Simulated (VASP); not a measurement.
# SnTe (Imm2) in VASP: notebook

Runs on SnTe. Level: r2SCAN. Tasks: single point.

Everything below comes from runs of VASP 6.6.1. Logs are shortened: lines on timing, memory, paths and dates and some standing lists are left out, and cuts for length are marked.

## (1) The cell of the first run

Symmetry: Imm2, No. 44, orthorhombic system. Conventional cell: a = 4.456 Å, b = 6.302 Å, c = 4.456 Å, α = 90.00°, β = 90.00°, γ = 90.00°. Sn (site symmetry mm2) has 6 Te at 3.09 to 3.21 Å within 4.1 Å. Within 4.1 Å of Te (site symmetry mm2) lie 6 Sn at 3.09 to 3.21 Å.

## (2) Single point, r2SCAN

Contents of POSCAR:

```
SnTe
1.0
    0.0000000000      3.1508500000      3.1508500000
    3.1508500000      0.0000000000      3.1508500000
    3.1508500000      3.1508500000      0.0000000000
Sn Te
1 1
Direct
    0.0000000000      0.0000000000      0.0000000000
    0.5000000000      0.5200000000      0.5000000000
```

Contents of INCAR.step1:

```
SYSTEM = SnTe
PREC     = Accurate       ! precision mode
ENCUT    = 550            ! plane-wave cutoff, eV
ISMEAR   = 0              ! smearing method
SIGMA    = 0.01           ! smearing width, eV
LREAL    = .False.        ! projectors in reciprocal space
LASPH    = .True.         ! aspherical terms in the spheres
NELM     = 120            ! most SCF steps
NBANDS   = 17             ! bands
GGA      = PE             ! functional
ALGO     = Normal         ! electronic algorithm
EDIFF    = 1E-5           ! SCF threshold, eV
LWAVE    = .True.         ! write WAVECAR
LCHARG   = .False.        ! write CHGCAR
GGA_COMPAT= .False.
```

Contents of INCAR.step2:

```
SYSTEM = SnTe
PREC     = Accurate       ! precision mode
ENCUT    = 550            ! plane-wave cutoff, eV
EDIFF    = 1E-6           ! SCF threshold, eV
ISMEAR   = 0              ! smearing method
SIGMA    = 0.01           ! smearing width, eV
LREAL    = .False.        ! projectors in reciprocal space
LASPH    = .True.         ! aspherical terms in the spheres
NELM     = 120            ! most SCF steps
ALGO     = Normal         ! electronic algorithm
ISIF     = 2              ! what is computed and relaxed
LWAVE    = .False.        ! write WAVECAR
LCHARG   = .False.        ! write CHGCAR
METAGGA  = R2SCAN         ! meta-GGA
LMIXTAU  = .True.       
NBANDS   = 17             ! bands
ISTART   = 1            
GGA_COMPAT= .False.
```

Contents of KPOINTS:

```
regular mesh
0
Gamma
  4 4 4
  0 0 0
```

Potentials or basis: VASP PAW PBE potentials, release 64 (Sn_d, Te).

Started as:

```bash
$ cat potpaw_PBE.64/Sn_d/POTCAR potpaw_PBE.64/Te/POTCAR > POTCAR
$ cp INCAR.step1 INCAR
$ mpirun -np 1 vasp_std > vasp.out
$ cp INCAR.step2 INCAR
$ mpirun -np 1 vasp_std > vasp.out
```

OUTCAR:

```text
SYSTEM = SnTe
   PREC = Accurate
   ENCUT = 550
   EDIFF = 1E-6
   ISMEAR = 0
   LREAL = .False.
   LASPH = .True.
   NELM = 120
   ISIF = 2
   METAGGA = R2SCAN
   ISTART = 1

 ion  position               nearest neighbor table
   1  0.000  0.000  0.000-   2 3.09   2 3.09   2 3.15   2 3.15   2 3.21   2 3.21
   2  0.500  0.520  0.500-   1 3.09   1 3.09   1 3.15   1 3.15   1 3.21   1 3.21

  LATTYP: Found a face centered cubic cell.
 ALAT       =     6.3017000000

  Lattice vectors:

 A1 = (   0.0000000000,   3.1508500000,   3.1508500000)
 A2 = (   3.1508500000,   0.0000000000,   3.1508500000)
 A3 = (   3.1508500000,   3.1508500000,   0.0000000000)

Analysis of symmetry for initial positions (statically):
=====================================================================
 Subroutine PRICEL returns:
 Original cell was already a primitive cell.

 Routine SETGRP: Setting up the symmetry group for a
 face centered cubic supercell.

 Subroutine GETGRP returns: Found  4 space group operations
 (whereof  4 operations were pure point group operations)
 out of a pool of 48 trial point group operations.

The static configuration has the point symmetry C_2v.

Analysis of symmetry for dynamics (positions and initial velocities):
=====================================================================
 Subroutine PRICEL returns:
 Original cell was already a primitive cell.

 Routine SETGRP: Setting up the symmetry group for a
 face centered cubic supercell.

 Subroutine GETGRP returns: Found  4 space group operations
 (whereof  4 operations were pure point group operations)
 out of a pool of 48 trial point group operations.

The dynamic configuration has the point symmetry C_2v.

 Subroutine INISYM returns: Found  4 space group operations
 (whereof  4 operations are pure point group operations),
 and found     1 'primitive' translations

----------------------------------------------------------------------------------------

                                     Primitive cell

  volume of cell :      62.5624

  direct lattice vectors                    reciprocal lattice vectors
     0.000000000  3.150850000  3.150850000    -0.158687338  0.158687338  0.158687338
     3.150850000  0.000000000  3.150850000     0.158687338 -0.158687338  0.158687338
     3.150850000  3.150850000  0.000000000     0.158687338  0.158687338 -0.158687338

  length of vectors
     4.455974803  4.455974803  4.455974803     0.274854533  0.274854533  0.274854533

  position of ions in fractional coordinates (direct lattice)
     0.000000000  0.000000000  0.000000000
     0.500000000  0.520000000  0.500000000

  ion indices of the primitive-cell ions
   primitive index   ion index
                 1           1
                 2           2

----------------------------------------------------------------------------------------

 KPOINTS: regular mesh

Automatic generation of k-mesh.
 Grid dimensions read from file:
 generate k-points for:    4    4    4

 Generating k-lattice:

  Cartesian coordinates                     Fractional coordinates (reciprocal lattice)
    -0.039671835  0.039671835  0.039671835     0.250000000  0.000000000  0.000000000
     0.039671835 -0.039671835  0.039671835     0.000000000  0.250000000  0.000000000
     0.039671835  0.039671835 -0.039671835     0.000000000  0.000000000  0.250000000

  Length of vectors
     0.068713633  0.068713633  0.068713633

  Shift w.r.t. Gamma in fractional coordinates (k-lattice)
     0.000000000  0.000000000  0.000000000

 Subroutine IBZKPT returns following result:
 ===========================================

 Found     18 irreducible k-points:

 Following reciprocal coordinates:
            Coordinates               Weight
  0.000000  0.000000  0.000000      1.000000
  0.250000  0.000000  0.000000      4.000000
  0.000000  0.250000  0.000000      4.000000
  0.500000  0.000000  0.000000      2.000000
  0.000000  0.500000  0.000000      2.000000
  0.250000  0.250000  0.000000      4.000000
[... 10 lines left out ...]
 -0.250000  0.500000  0.250000      2.000000
  0.250000 -0.250000  0.500000      4.000000
   k-points           NKPTS =     18   k-points in BZ     NKDIM =     18   number of bands    NBANDS=     17
   number of dos      NEDOS =    301   number of ions     NIONS =      2
   total plane-waves  NPLWV =  46656
   dimension x,y,z NGX =    36 NGY =   36 NGZ =   36
   dimension x,y,z NGXF=    72 NGYF=   72 NGZF=   72
   ions per type =               1   1
   NGX,Y,Z   is equivalent  to a cutoff of  13.43, 13.43, 13.43 a.u.
   NGXF,Y,Z  is equivalent  to a cutoff of  26.86, 26.86, 26.86 a.u.
 SYSTEM =  SnTe
   PREC   = accura    normal or accurate (medium, high low for compatibility)
   ISTART =      1    job   : 0-new  1-cont  2-samecut
   ICHARG =      0    charge: 1-file 2-atom 10-const
   ISPIN  =      1    spin polarized calculation?
   LNONCOLLINEAR =      F non collinear calculations
   LSORBIT =      F    spin-orbit coupling
   LASPH  =      T    aspherical Exc in radial PAW
   ENCUT  =  550.0 eV  40.42 Ry    6.36 a.u.   8.52  8.52  8.52*2*pi/ulx,y,z
   NELM   =    120;   NELMIN=  2; NELMDL=  0     # of ELM steps
   EDIFF  = 0.1E-05   stopping-criterion for ELM
   LREAL  =      F    real-space projection
   EDIFFG = 0.1E-04   stopping-criterion for IOM
   NSW    =      0    number of steps for IOM
   IBRION =     -1    ionic relax: 0-MD 1-quasi-New 2-CG
   NFREE  =      0    steps in history (QN), initial steepest desc. (CG)
   ISIF   =      2    stress and relaxation
   ISYM   =      2    0-nonsym 1-usesym 2-fastsym
   POTIM  = 0.5000    time-step for ionic-motion
   TEBEG  =    0.0;   TEEND  =   0.0 temperature during run
   PSTRESS=    0.0 pullay stress
   NELECT =      20.0000    total number of electrons
   NUPDOWN=      -1.0000    fix difference up-down
   EMIN   =  10.00;   EMAX   =-10.00  energy-range for DOS
   EFERMI =   0.00;   METHOD = LEGACY
   ISMEAR =     0;   SIGMA  =   0.01  broadening in eV -4-tet -1-fermi 0-gaus
   EFERMI_NEDOS =   21; number of points for ismear=-14 and -15
   IALGO  =     38    algorithm
   IMIX   =      4    mixing-type and parameters
     AMIX     =   0.40;   BMIX     =  1.00
     AMIX_MAG =   1.60;   BMIX_MAG =  1.00
  volume/ion in A,a.u.               =      31.28       211.10
  Fermi-wavevector in a.u.,A,eV,Ry     =   1.119387  2.115336 17.048485  1.253028
  Thomas-Fermi vector in A             =   2.256026
   LORBIT       =      0    0 simple, 1 ext, 2 COOP (PROOUT), +10 PAW based schemes
   METAGGA = R2SCAN    functional components
   LHFCALC =     F    Hartree Fock is set to
   AEXX    =    0.0000 exact exchange contribution
   IVDW    =     0    specifies the selected vdW correction
   LEPSILON=     F    determine dielectric tensor
   LRPA    =     F    only Hartree local field effects (RPA)
 non-spin polarized calculation
 Gauss-broadening in eV      SIGMA  =   0.01
  energy-cutoff  :      550.00
  volume of cell :       62.56
 maximum number of plane-waves:      1850
 NGX is ok and might be reduce to    36

 number of electron      19.9999998 magnetization

 Free energy of the ion-electron system (eV)
  ---------------------------------------------------
  ext. energy  EPLUGINS =         0.00000000
  ---------------------------------------------------
  free energy    TOTEN  =       -50.66704649 eV

  energy without entropy =      -50.66704649  energy(sigma->0) =      -50.66704649

 E-fermi :   7.1040     XC(G=0): -10.0741

 val. band max:        7.0708970963   @ k =   0.5000   0.0000   0.0000
 cond. band min:       7.1370436469   @ k =   0.5000   0.0000   0.0000
 fundamental gap:      0.0661465506
 Fermi energy:         7.1039707200

 k-point     1 :       0.0000    0.0000    0.0000
  band No.  band energies     occupation
      1     -15.7501      2.00000
      2     -15.7492      2.00000
      3     -15.7396      2.00000
      4     -15.7363      2.00000
      5     -15.7352      2.00000
      6      -6.5013      2.00000
[... 9 lines left out ...]
     16      12.0389      0.00000
     17      14.0609      0.00000

 k-point     2 :       0.2500    0.0000    0.0000
  band No.  band energies     occupation
      1     -15.7521      2.00000
      2     -15.7519      2.00000
      3     -15.7381      2.00000
      4     -15.7344      2.00000
      5     -15.7320      2.00000
      6      -5.9698      2.00000
[... 9 lines left out ...]
     16      13.2323      0.00000
     17      17.1857      0.00000

 k-point     3 :       0.0000    0.2500    0.0000
  band No.  band energies     occupation
      1     -15.7533      2.00000
      2     -15.7520      2.00000
      3     -15.7362      2.00000
      4     -15.7348      2.00000
      5     -15.7321      2.00000
      6      -5.9719      2.00000
[... 9 lines left out ...]
     16      13.2381      0.00000
     17      17.1960      0.00000

 k-point     4 :       0.5000    0.0000    0.0000
  band No.  band energies     occupation
      1     -15.7552      2.00000
      2     -15.7547      2.00000
      3     -15.7370      2.00000
      4     -15.7314      2.00000
      5     -15.7283      2.00000
      6      -5.1392      2.00000
[... 9 lines left out ...]
     16      16.1655      0.00000
     17      16.1727      0.00000
[... 223 lines left out ...]
      1     -15.7705      2.00000
      2     -15.7442      2.00000
      3     -15.7405      2.00000
      4     -15.7282      2.00000
      5     -15.7238      2.00000
      6      -4.8151      2.00000
[... 9 lines left out ...]
     16      18.0518      0.00000
     17      18.4448      0.00000

 k-point    17 :      -0.2500    0.5000    0.2500
  band No.  band energies     occupation
      1     -15.7636      2.00000
      2     -15.7503      2.00000
      3     -15.7361      2.00000
      4     -15.7316      2.00000
      5     -15.7251      2.00000
      6      -4.7164      2.00000
[... 9 lines left out ...]
     16      17.8274      0.00000
     17      18.3439      0.00000

 k-point    18 :       0.2500   -0.2500    0.5000
  band No.  band energies     occupation
      1     -15.7640      2.00000
      2     -15.7499      2.00000
      3     -15.7344      2.00000
      4     -15.7330      2.00000
      5     -15.7254      2.00000
      6      -4.7189      2.00000
[... 9 lines left out ...]
     16      17.8304      0.00000
     17      18.3608      0.00000

------------------------ aborting loop because EDIFF is reached ----------------------------------------

  FORCE on cell =-STRESS in cart. coord.  units (eV):
  Direction    XX          YY          ZZ          XY          YZ          ZX
  --------------------------------------------------------------------------------------
  -------------------------------------------------------------------------------------
  Total        0.6424777      0.6510943      0.6424777      0.0000000      0.0000000      0.0412258
  in kB       16.4533928     16.6740584     16.4533928      0.0000000      0.0000000      1.0557636
  external PRESSURE =      16.5269480 kB  Pullay stress =       0.0000000 kB

 VOLUME and BASIS-vectors are now :
 -----------------------------------------------------------------------------
  energy-cutoff  :      550.00
  volume of cell :       62.56
      direct lattice vectors                 reciprocal lattice vectors
     0.000000000  3.150850000  3.150850000    -0.158687338  0.158687338  0.158687338
     3.150850000  0.000000000  3.150850000     0.158687338 -0.158687338  0.158687338
     3.150850000  3.150850000  0.000000000     0.158687338  0.158687338 -0.158687338

 POSITION                                       TOTAL-FORCE (eV/Angst)
 -----------------------------------------------------------------------------------
      0.00000      0.00000      0.00000        -0.112442      0.000000     -0.112442
      3.21387      3.15085      3.21387         0.112442      0.000000      0.112442
 -----------------------------------------------------------------------------------
    total drift:                               -0.000183      0.000000     -0.000183

  FREE ENERGIE OF THE ION-ELECTRON SYSTEM (eV)
  ---------------------------------------------------
  free  energy   TOTEN  =       -50.6670464921 eV

  energy  without entropy=      -50.6670464858  energy(sigma->0) =      -50.66704649
```

Run time: 96 s. Hardware: 1 thread of Intel Xeon 8481C, shared host; peak memory 0.22 GiB.

What came out:

```yaml
Free_energy: -50.6670 eV
Pressure: 1.7 GPa
Largest_force: 0.159 eV/Å
Band_gap_on_the_k_mesh: 0.07 eV
```

Forces on the atoms (eV/Å):
```
Sn  -0.112  0.000 -0.112
Te   0.112  0.000  0.112
```

Levels at points of the mesh, in eV from the valence-band top:
```tsv
k point	band 6	band 7	band 8	band 9	band 10	band 11	band 12	band 13	band 14	band 15
(0.00, 0.00, 0.00)	-13.57	-4.79	-2.57	-2.55	-2.54	3.32	3.32	3.39	4.91	4.97
(0.50, 0.00, 0.00)	-12.21	-8.87	-2.21	-2.20	0.00	0.07	0.25	0.29	8.15	9.06
(0.00, 0.50, 0.00)	-12.22	-8.86	-2.21	-2.18	-0.11	0.17	0.25	0.25	8.11	9.10
(0.50, 0.50, 0.00)	-11.88	-6.89	-5.98	-4.18	-4.18	2.23	5.07	5.08	6.67	9.13
(0.50, 0.00, 0.50)	-11.89	-6.83	-6.04	-4.19	-4.16	2.21	5.07	5.11	6.66	9.13
```

Caveat: the k points lie up to 0.43 Å⁻¹ apart; semilocal functionals underestimate gaps, and a narrow one can read as zero; the PAW data sets were made with another functional, which shifts forces and pressure a little; spin-orbit coupling is left out, which moves the levels of the heavy elements. A k mesh can miss the band edges.

## (3) Single point, r2SCAN

POSCAR, as its differences from that of step 2:

```diff
@@ -9,2 +9,2 @@
     0.0000000000      0.0000000000      0.0000000000
-    0.5000000000      0.5200000000      0.5000000000
+    0.5000000000      0.5100000000      0.5000000000
```

Contents of INCAR.step1:

```
ALGO = Normal ; EDIFF = 1E-5
ENCUT = 550 ; GGA = PE
GGA_COMPAT = False ; ISMEAR = 0
LASPH = True ; LCHARG = False
LREAL = False ; LWAVE = True
NBANDS = 17 ; NELM = 120
PREC = Accurate ; SIGMA = 0.01
```

Contents of INCAR.step2:

```
ALGO = Normal ; EDIFF = 1E-6
ENCUT = 550 ; GGA_COMPAT = False
ISIF = 2 ; ISMEAR = 0
ISTART = 1 ; LASPH = True
LCHARG = False ; LMIXTAU = True
LREAL = False ; LWAVE = False
METAGGA = R2SCAN ; NBANDS = 17
NELM = 120 ; PREC = Accurate
SIGMA = 0.01
```

Contents of KPOINTS:

```
k-points
0
Gamma
  4 4 4
```

Potentials or basis: VASP PAW PBE potentials, release 64 (Sn_d, Te).

Started as:

```bash
$ cat potpaw_PBE.64/Sn_d/POTCAR potpaw_PBE.64/Te/POTCAR > POTCAR
$ cp INCAR.step1 INCAR
$ mpirun -np 1 vasp_std > vasp.out
$ cp INCAR.step2 INCAR
$ mpirun -np 1 vasp_std > vasp.out
```

OUTCAR:

```text
EDIFF = 1E-6
   ENCUT = 550
   ISIF = 2
   ISMEAR = 0
   ISTART = 1
   LASPH = True
   LREAL = False
   METAGGA = R2SCAN
   NELM = 120
   PREC = Accurate

 ion  position               nearest neighbor table
   1  0.000  0.000  0.000-   2 3.12   2 3.12   2 3.15   2 3.15   2 3.18   2 3.18
   2  0.500  0.510  0.500-   1 3.12   1 3.12   1 3.15   1 3.15   1 3.18   1 3.18

  LATTYP: Found a face centered cubic cell.
 ALAT       =     6.3017000000

  Lattice vectors:

[... 537 lines left out ...]
     17      18.3740      0.00000

------------------------ aborting loop because EDIFF is reached ----------------------------------------

  FORCE on cell =-STRESS in cart. coord.  units (eV):
  Direction    XX          YY          ZZ          XY          YZ          ZX
  --------------------------------------------------------------------------------------
  -------------------------------------------------------------------------------------
  Total        0.6414412      0.6657510      0.6414412      0.0000000      0.0000000      0.0228471
  in kB       16.4268474     17.0494038     16.4268474      0.0000000      0.0000000      0.5850972
  external PRESSURE =      16.6343662 kB  Pullay stress =       0.0000000 kB

 VOLUME and BASIS-vectors are now :
 -----------------------------------------------------------------------------
  energy-cutoff  :      550.00
  volume of cell :       62.56
      direct lattice vectors                 reciprocal lattice vectors
     0.000000000  3.150850000  3.150850000    -0.158687338  0.158687338  0.158687338
     3.150850000  0.000000000  3.150850000     0.158687338 -0.158687338  0.158687338
     3.150850000  3.150850000  0.000000000     0.158687338  0.158687338 -0.158687338

 POSITION                                       TOTAL-FORCE (eV/Angst)
 -----------------------------------------------------------------------------------
      0.00000      0.00000      0.00000        -0.104332     -0.000000     -0.104332
      3.18236      3.15085      3.18236         0.104332      0.000000      0.104332
 -----------------------------------------------------------------------------------
    total drift:                               -0.000220      0.000000     -0.000220

  FREE ENERGIE OF THE ION-ELECTRON SYSTEM (eV)
  ---------------------------------------------------
  free  energy   TOTEN  =       -50.6600900858 eV

  energy  without entropy=      -50.6600857290  energy(sigma->0) =      -50.66008791
```

It took 84 s on 1 thread of Intel Xeon 8481C, shared host; peak memory 0.22 GiB.

What came out:

```
Free energy            : -50.6601 eV
Pressure               : 1.7 GPa
Largest force          : 0.148 eV/Å
Band gap on the k mesh : 0.04 eV
```

Forces on the atoms (eV/Å):
```
Sn  -0.104  0.000 -0.104
Te   0.104  0.000  0.104
```

Stress tensor (GPa, compression positive):
```
1.64 0.00 0.06
0.00 1.70 0.00
0.06 0.00 1.64
```

Caveat: the k points lie up to 0.43 Å⁻¹ apart; semilocal functionals underestimate gaps, and a narrow one can read as zero; the PAW data sets were made with another functional, which shifts forces and pressure a little; spin-orbit coupling is left out, which moves the levels of the heavy elements.
